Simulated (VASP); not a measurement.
Set up this calculation in VASP 6.6.1, as the native input.

```
Task                   : single point
Functional             : PBE
Potentials or basis    : VASP PAW PBE potentials, release 64 (Si)
Cutoff                 : 400 eV
k mesh                 : 9 × 9 × 1
Occupations            : gaussian, width 0.03 eV
Spin                   : no spin polarisation
Dipole correction      : yes
Further INCAR settings : ALGO = Normal; EDIFF = 1e-06; NBANDS = 21; NELMDL = -8
```

The structure of Si lies in POSCAR:

```
Si
1.0
    3.8466609236     -0.0000000289      0.0000000000
   -1.9233304368      3.3313060940      0.0000000000
    0.0000000000      0.0000000000     21.0668000000
Si
6
Direct
    0.0000000000      0.0000000000      0.3332092014
    0.6666666667      0.3333333333      0.3661009202
    0.6666666667      0.3333333333      0.4816641196
    0.3333333333      0.6666666667      0.5183358797
    0.3333333333      0.6666666667      0.6338990803
    0.0000000000      0.0000000000      0.6667907987
```

These files were run (other wordings do the same):

INCAR

```
SYSTEM = Si
  PREC = Accurate
  ENCUT = 400
  EDIFF = 1E-6
  ISMEAR = 0
  SIGMA = 0.03
  LREAL = .FALSE.
  LASPH = .TRUE.
  NELM = 120
  ALGO = Normal
  ISIF = 2
  LWAVE = .FALSE.
  LCHARG = .TRUE.
  LDIPOL = .TRUE.
  IDIPOL = 3
  DIPOL = 0.5 0.5 0.500
  GGA = PE
  LELF = .TRUE.
  LVHAR = .TRUE.
  LVACPOTAV = .TRUE.
  NBANDS = 21
  GGA_COMPAT = .FALSE.
  NELMDL = -8
```

KPOINTS

```
regular mesh
0
G
  9 9 1
  0 0 0
```

Potentials or basis: VASP PAW PBE potentials, release 64 (Si).

Run with:

```console
$ cat potpaw_PBE.64/Si/POTCAR > POTCAR
$ mpirun -np 1 vasp_std > vasp.out
```

It gave:

```json
{
  "Largest force": "0.006 eV/Å",
  "Band gap on the k mesh": "zero (bands 12 and 13 overlap by 0.01 eV)"
}
```

It took 110 s on 1 thread of Intel Xeon 8481C, on a shared host, peak memory 0.32 GiB.
